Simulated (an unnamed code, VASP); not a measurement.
# Te in VASP and in the unnamed code

```xyz
1
Lattice="2.2307 1.2879 1.8088 -2.2307 1.2879 1.8088 0.0000 -2.5757 1.8088" Properties=species:S:1:pos:R:3 pbc="T T T"
Te    0.0000    0.0000    2.7131
```

Alike in both runs: task single point; functional PBEsol; k mesh 15 × 15 × 15; occupations gaussian, width 0.15 eV; no spin polarisation.

|  | VASP | unnamed code |
| --- | --- | --- |
| version | VASP 6.6.1 | unnamed code |
| potentials or method | VASP PAW PBE potentials, release 64 (Te) | scalar-relativistic, plane waves, PAW |
| plane-wave cutoff (eV) | 520 | 420 |
| valence electrons in the cell | 6 | 16 |

|  | VASP | unnamed code | unnamed code less VASP |
| --- | --- | --- | --- |
| gap on the k mesh at the Fermi level (eV) | none | none | - |
| pressure (GPa) | 0.1 | 0.1 | -0.05 |

VASP's potentials were made for PBE, not for PBEsol. A gap of «none» marks a metal or a gap that the smearing closes. VASP's potentials hold 6 valence electrons a cell and the unnamed code's 16, so a difference there can come from the potentials and not from the codes.

Spin-orbit coupling is off throughout.

Cost of the runs:

- unnamed code: 16 s of wall time on 1 thread of an Arm Neoverse N1, started by `dft run input.yaml --threads 1 --pin off --max-ram 2048MiB --backend cpu --events-out ev --progress --plain --runs-dir out`.

Each time is that of a single run on a host shared with other jobs, which can slow it. A time includes anything else that the run computed. The unnamed code was a development build.
